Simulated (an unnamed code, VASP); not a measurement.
Be in VASP and in the unnamed code

```
Be
1.0
     2.15884    0.00000    0.00000
    -1.07942    1.86961    0.00000
     0.00000    0.00000    3.41260
Be
2
Direct
  0.30194 0.66667 0.25000
  0.69806 0.33333 0.75000
```

Change from the starting cell: mode 4 frozen in at -0.070 Å, equal normal strain along x, y and z -0.0250.

Alike in both runs: task single point; functional PBE; dispersion D3(BJ); k mesh 24 × 24 × 12; occupations gaussian, width 0.15 eV; no spin polarisation.

|  | VASP | unnamed code |
| --- | --- | --- |
| version | VASP 6.6.1 | unnamed code |
| potentials or method | VASP PAW PBE potentials, release 64 (Be) | scalar-relativistic, plane waves, PAW |
| plane-wave cutoff (eV) | 520 | 520 |
| valence electrons in the cell | 4 | 4 |

|  | VASP | unnamed code | unnamed code less VASP |
| --- | --- | --- | --- |
| gap on the k mesh at the Fermi level (eV) | none | none | - |
| pressure (GPa) | 12.2 | 12.0 | -0.24 |
| traceless stress, the component that is largest in VASP (GPa) | 5.71 | 5.69 | -0.018 |
| rms of the force components (eV/Å) | 0.346 | 0.346 | +0.0002 |

Atom by atom the forces differ by 0.000 eV/Å (rms over components). A gap of «none» marks a metal or a gap that the smearing closes.

How long it took:

- unnamed code: 15 s of wall time on 1 thread of an Arm Neoverse V1, started by `dft run input.yaml --threads 1 --pin off --max-ram 2048MiB --backend cpu --events-out ev --progress --plain --runs-dir out`.

Each time is that of a single run on a host shared with other jobs, which can slow it. A time includes anything else that the run computed. The unnamed code was a development build. These times show the scale of the cost.
